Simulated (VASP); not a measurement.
# LaTiH3 (Amm2) in VASP: further runs

LaTiH3 is run at these levels: PBE; tasks: single point, relaxation of cell and atoms.

All numbers are computed with VASP 6.6.1; they aren't measurements. Logs are shortened: lines on timing, memory, paths and dates and some standing lists are left out, and cuts for length are marked.

**1. The cell of the first run**

It takes space group Amm2 (No. 38, orthorhombic). Conventional cell: a = 3.346 Å, b = 6.422 Å, c = 6.124 Å, α = 90.00°, β = 90.00°, γ = 90.00°. Within 3.0 Å of La (site symmetry mm2) lie 6 H at 2.24 to 2.68 Å. Within 2.3 Å of Ti (site symmetry mm2) lie 5 H at 1.75 to 1.96 Å. H (site symmetry m) has 1 H at 1.90 Å and 2 Ti at 1.96 Å and 1 La at 2.33 Å within 2.5 Å. Within 2.3 Å of H (site symmetry mm2) lie 1 Ti at 1.75 Å and 2 La at 2.24 Å.

The cell was generated, and may not be a known phase.

**2. Single point, PBE**

The input, INCAR:

```
SYSTEM = LaTiH3
PREC = Accurate ; ENCUT = 520
EDIFF = 1E-6 ; ISMEAR = 0
SIGMA = 0.1 ; LREAL = .False.
LASPH = .True. ; NELM = 100
ALGO = Normal ; ISIF = 2
LWAVE = .False. ; LCHARG = .False.
GGA = PE ; NBANDS = 21
```

The input, KPOINTS:

```
regular mesh
0
Gamma
  4 4 4
  0 0 0
```

The input, POSCAR:

```
LaTiH3
1.0
    3.3458941722      0.0000000000      0.0000000000
    0.0000000000      3.2111867472      3.0619386533
    0.0000000000     -3.2111867472      3.0619386533
La Ti H
1 1 3
Direct
    0.5000000000      0.3309295533      0.3309295533
    0.0000000000     -0.1403038080     -0.1403038080
    0.5000000000      0.7735245223      0.0695032758
    0.5000000000      0.0695032758      0.7735245223
    0.0000000000      0.5733464666      0.5733464666
```

Potentials or basis: VASP PAW PBE potentials, release 64 (La, Ti_sv, H).

Command:

```
cat potpaw_PBE.64/La/POTCAR potpaw_PBE.64/Ti_sv/POTCAR potpaw_PBE.64/H/POTCAR > POTCAR
mpirun -np 1 vasp_std > vasp.out
```

OUTCAR:

```text
SYSTEM = LaTiH3
   PREC = Accurate
   ENCUT = 520
   EDIFF = 1E-6
   ISMEAR = 0
   LREAL = .False.
   LASPH = .True.
   NELM = 100
   ISIF = 2
   GGA = PE

 ion  position               nearest neighbor table
   1  0.500  0.331  0.331-   5 2.24   5 2.24
   2  0.000  0.860  0.860-   5 1.75
   3  0.500  0.774  0.070-
   4  0.500  0.070  0.774-
   5  0.000  0.573  0.573-   2 1.75   1 2.24   1 2.24

  LATTYP: Found a base centered orthorhombic cell.
 ALAT       =     6.1238773066
 B/A-ratio  =     1.0487430059
 C/A-ratio  =     0.5463685839

  Lattice vectors:

 A1 = (   0.0000000000,   3.2111867472,   3.0619386533)
 A2 = (   0.0000000000,  -3.2111867472,   3.0619386533)
 A3 = (   3.3458941722,   0.0000000000,   0.0000000000)

Analysis of symmetry for initial positions (statically):
=====================================================================
 Subroutine PRICEL returns:
 Original cell was already a primitive cell.

 Routine SETGRP: Setting up the symmetry group for a
 base centered orthorhombic supercell.

 Subroutine GETGRP returns: Found  4 space group operations
 (whereof  4 operations were pure point group operations)
 out of a pool of  8 trial point group operations.

The static configuration has the point symmetry C_2v.

Analysis of symmetry for dynamics (positions and initial velocities):
=====================================================================
 Subroutine PRICEL returns:
 Original cell was already a primitive cell.

 Routine SETGRP: Setting up the symmetry group for a
 base centered orthorhombic supercell.

 Subroutine GETGRP returns: Found  4 space group operations
 (whereof  4 operations were pure point group operations)
 out of a pool of  8 trial point group operations.

The dynamic configuration has the point symmetry C_2v.

 Subroutine INISYM returns: Found  4 space group operations
 (whereof  4 operations are pure point group operations),
 and found     1 'primitive' translations

----------------------------------------------------------------------------------------

                                     Primitive cell

  volume of cell :      65.7967

  direct lattice vectors                    reciprocal lattice vectors
     3.345894172  0.000000000  0.000000000     0.298873768  0.000000000  0.000000000
     0.000000000  3.211186747  3.061938653     0.000000000  0.155705675  0.163295238
     0.000000000 -3.211186747  3.061938653     0.000000000 -0.155705675  0.163295238

  length of vectors
     3.345894172  4.437024751  4.437024751     0.298873768  0.225631540  0.225631540

  position of ions in fractional coordinates (direct lattice)
     0.500000000  0.330929553  0.330929553
     0.000000000  0.859696192  0.859696192
     0.500000000  0.773524522  0.069503276
     0.500000000  0.069503276  0.773524522
     0.000000000  0.573346467  0.573346467

  ion indices of the primitive-cell ions
   primitive index   ion index
                 1           1
                 2           2
                 3           3
                 4           4
                 5           5

----------------------------------------------------------------------------------------

 KPOINTS: regular mesh

Automatic generation of k-mesh.
 Grid dimensions read from file:
 generate k-points for:    4    4    4

 Generating k-lattice:

  Cartesian coordinates                     Fractional coordinates (reciprocal lattice)
     0.074718442  0.000000000  0.000000000     0.250000000  0.000000000  0.000000000
     0.000000000  0.038926419  0.040823809     0.000000000  0.250000000 -0.000000000
     0.000000000 -0.038926419  0.040823809     0.000000000 -0.000000000  0.250000000

  Length of vectors
     0.074718442  0.056407885  0.056407885

  Shift w.r.t. Gamma in fractional coordinates (k-lattice)
     0.000000000  0.000000000  0.000000000

 Subroutine IBZKPT returns following result:
 ===========================================

 Found     21 irreducible k-points:

 Following reciprocal coordinates:
            Coordinates               Weight
  0.000000  0.000000  0.000000      1.000000
  0.250000  0.000000  0.000000      2.000000
  0.500000  0.000000  0.000000      1.000000
  0.000000  0.250000  0.000000      4.000000
  0.250000  0.250000  0.000000      8.000000
  0.500000  0.250000  0.000000      4.000000
[... 13 lines left out ...]
  0.250000  0.500000  0.500000      2.000000
  0.500000  0.500000  0.500000      1.000000
   k-points           NKPTS =     21   k-points in BZ     NKDIM =     21   number of bands    NBANDS=     21
   number of dos      NEDOS =    301   number of ions     NIONS =      5
   total plane-waves  NPLWV =  36288
   dimension x,y,z NGX =    28 NGY =   36 NGZ =   36
   dimension x,y,z NGXF=    56 NGYF=   72 NGZF=   72
   ions per type =               1   1   3
   NGX,Y,Z   is equivalent  to a cutoff of  13.91, 13.49, 13.49 a.u.
   NGXF,Y,Z  is equivalent  to a cutoff of  27.82, 26.98, 26.98 a.u.
 SYSTEM =  LaTiH3
   PREC   = accura    normal or accurate (medium, high low for compatibility)
   ISTART =      0    job   : 0-new  1-cont  2-samecut
   ICHARG =      2    charge: 1-file 2-atom 10-const
   ISPIN  =      1    spin polarized calculation?
   LNONCOLLINEAR =      F non collinear calculations
   LSORBIT =      F    spin-orbit coupling
   LASPH  =      T    aspherical Exc in radial PAW
   ENCUT  =  520.0 eV  38.22 Ry    6.18 a.u.   6.22  8.25  8.25*2*pi/ulx,y,z
   NELM   =    100;   NELMIN=  2; NELMDL= -5     # of ELM steps
   EDIFF  = 0.1E-05   stopping-criterion for ELM
   LREAL  =      F    real-space projection
   EDIFFG = 0.1E-04   stopping-criterion for IOM
   NSW    =      0    number of steps for IOM
   IBRION =     -1    ionic relax: 0-MD 1-quasi-New 2-CG
   NFREE  =      0    steps in history (QN), initial steepest desc. (CG)
   ISIF   =      2    stress and relaxation
   ISYM   =      2    0-nonsym 1-usesym 2-fastsym
   POTIM  = 0.5000    time-step for ionic-motion
   TEBEG  =    0.0;   TEEND  =   0.0 temperature during run
   PSTRESS=    0.0 pullay stress
   NELECT =      26.0000    total number of electrons
   NUPDOWN=      -1.0000    fix difference up-down
   EMIN   =  10.00;   EMAX   =-10.00  energy-range for DOS
   EFERMI =   0.00;   METHOD = LEGACY
   ISMEAR =     0;   SIGMA  =   0.10  broadening in eV -4-tet -1-fermi 0-gaus
   EFERMI_NEDOS =   21; number of points for ismear=-14 and -15
   IALGO  =     38    algorithm
   IMIX   =      4    mixing-type and parameters
     AMIX     =   0.40;   BMIX     =  1.00
     AMIX_MAG =   1.60;   BMIX_MAG =  1.00
  volume/ion in A,a.u.               =      13.16        88.80
  Fermi-wavevector in a.u.,A,eV,Ry     =   1.201336  2.270196 19.636043  1.443208
  Thomas-Fermi vector in A             =   2.337148
   LORBIT       =      0    0 simple, 1 ext, 2 COOP (PROOUT), +10 PAW based schemes
   GGA     = PE    functional components
   LHFCALC =     F    Hartree Fock is set to
   AEXX    =    0.0000 exact exchange contribution
   IVDW    =     0    specifies the selected vdW correction
   LEPSILON=     F    determine dielectric tensor
   LRPA    =     F    only Hartree local field effects (RPA)
 non-spin polarized calculation
 Gauss-broadening in eV      SIGMA  =   0.10
  energy-cutoff  :      520.00
  volume of cell :       65.80
 maximum number of plane-waves:      1786
 NGX is ok and might be reduce to    28

 number of electron      26.0000000 magnetization

 Free energy of the ion-electron system (eV)
  ---------------------------------------------------
  ext. energy  EPLUGINS =         0.00000000
  ---------------------------------------------------
  free energy    TOTEN  =       -23.66260155 eV

  energy without entropy =      -23.64504048  energy(sigma->0) =      -23.65382102

 E-fermi :   6.6420     XC(G=0): -10.0109

 val. band max:        6.6222943281   @ k =   0.2500  -0.2500   0.2500
 cond. band min:       6.6555123332   @ k =   0.2500   0.2500   0.2500
 fundamental gap:      0.0332180051
 Fermi energy:         6.6419932965

 k-point     1 :       0.0000    0.0000    0.0000
  band No.  band energies     occupation
      1     -50.5333      2.00000
      2     -26.8659      2.00000
      3     -26.7531      2.00000
      4     -26.7326      2.00000
      5     -25.8621      2.00000
      6      -9.6688      2.00000
[... 13 lines left out ...]
     20       9.2058      0.00000
     21       9.2167      0.00000

 k-point     2 :       0.2500    0.0000    0.0000
  band No.  band energies     occupation
      1     -50.5292      2.00000
      2     -26.8587      2.00000
      3     -26.7935      2.00000
      4     -26.7469      2.00000
      5     -25.7442      2.00000
      6      -9.8322      2.00000
[... 13 lines left out ...]
     20       9.1439      0.00000
     21       9.2176      0.00000

 k-point     3 :       0.5000    0.0000    0.0000
  band No.  band energies     occupation
      1     -50.5251      2.00000
      2     -26.8521      2.00000
      3     -26.8515      2.00000
      4     -26.7415      2.00000
      5     -25.6222      2.00000
      6     -10.7014      2.00000
[... 13 lines left out ...]
     20       9.2837      0.00000
     21       9.3630      0.00000
[... 385 lines left out ...]
 k-point    20 :       0.2500    0.5000    0.5000
  band No.  band energies     occupation
      1     -50.5290      2.00000
      2     -26.8618      2.00000
      3     -26.7898      2.00000
      4     -26.7501      2.00000
      5     -25.7282      2.00000
      6      -9.8047      2.00000
[... 13 lines left out ...]
     20       9.0662      0.00000
     21       9.1348      0.00000

 k-point    21 :       0.5000    0.5000    0.5000
  band No.  band energies     occupation
      1     -50.5249      2.00000
      2     -26.8543      2.00000
      3     -26.8463      2.00000
      4     -26.7443      2.00000
      5     -25.6098      2.00000
      6     -10.6449      2.00000
[... 13 lines left out ...]
     20       9.1109      0.00000
     21       9.1193      0.00000

------------------------ aborting loop because EDIFF is reached ----------------------------------------

  FORCE on cell =-STRESS in cart. coord.  units (eV):
  Direction    XX          YY          ZZ          XY          YZ          ZX
  --------------------------------------------------------------------------------------
  -------------------------------------------------------------------------------------
  Total       -0.0303790      0.0951766      0.0576987      0.0000000      0.0000000      0.0000000
  in kB       -0.7397423      2.3175893      1.4049866      0.0000000      0.0000000      0.0000000
  external PRESSURE =       0.9942779 kB  Pullay stress =       0.0000000 kB

 VOLUME and BASIS-vectors are now :
 -----------------------------------------------------------------------------
  energy-cutoff  :      520.00
  volume of cell :       65.80
      direct lattice vectors                 reciprocal lattice vectors
     3.345894172  0.000000000  0.000000000     0.298873768  0.000000000  0.000000000
     0.000000000  3.211186747  3.061938653     0.000000000  0.155705675  0.163295238
     0.000000000 -3.211186747  3.061938653     0.000000000 -0.155705675  0.163295238

 POSITION                                       TOTAL-FORCE (eV/Angst)
 -----------------------------------------------------------------------------------
      1.67295      0.00000      2.02657         0.000000      0.000000      0.011595
      0.00000      0.00000      5.26467         0.000000      0.000000      0.004352
      1.67295      2.26074      2.58130         0.000000     -0.009402     -0.000387
      1.67295     -2.26074      2.58130         0.000000      0.009402     -0.000387
      0.00000      0.00000      3.51110         0.000000      0.000000     -0.015173
 -----------------------------------------------------------------------------------
    total drift:                                0.000000      0.000000     -0.001275

  FREE ENERGIE OF THE ION-ELECTRON SYSTEM (eV)
  ---------------------------------------------------
  free  energy   TOTEN  =       -23.6626015548 eV

  energy  without entropy=      -23.6450404771  energy(sigma->0) =      -23.65382102
```

Run time: 27 s. Hardware: 1 thread of AMD EPYC 9R45 (Zen 5), shared host; peak memory 0.18 GiB.

Results:

| Property | Result |
| --- | --- |
| Free energy | -23.6626 eV |
| Pressure | 0.1 GPa |
| Largest force | 0.015 eV/Å |
| Band gap on the k mesh | zero (bands 13 and 14 overlap by 0.58 eV) |

Forces in eV/Å, atoms in the order of the input:
```
La   0.000  0.000  0.012
Ti   0.000  0.000  0.004
H    0.000 -0.009  0.000
H    0.000  0.009  0.000
H    0.000  0.000 -0.015
```

Caveat: the k points lie up to 0.47 Å⁻¹ apart, too coarse for converged energies and pressures of a metal; spin-orbit coupling is left out, which moves the levels of the heavy elements.

(Continued in part 2 of 2.)

The gap in the log of VASP goes by the Fermi energy; the results here count the filled bands.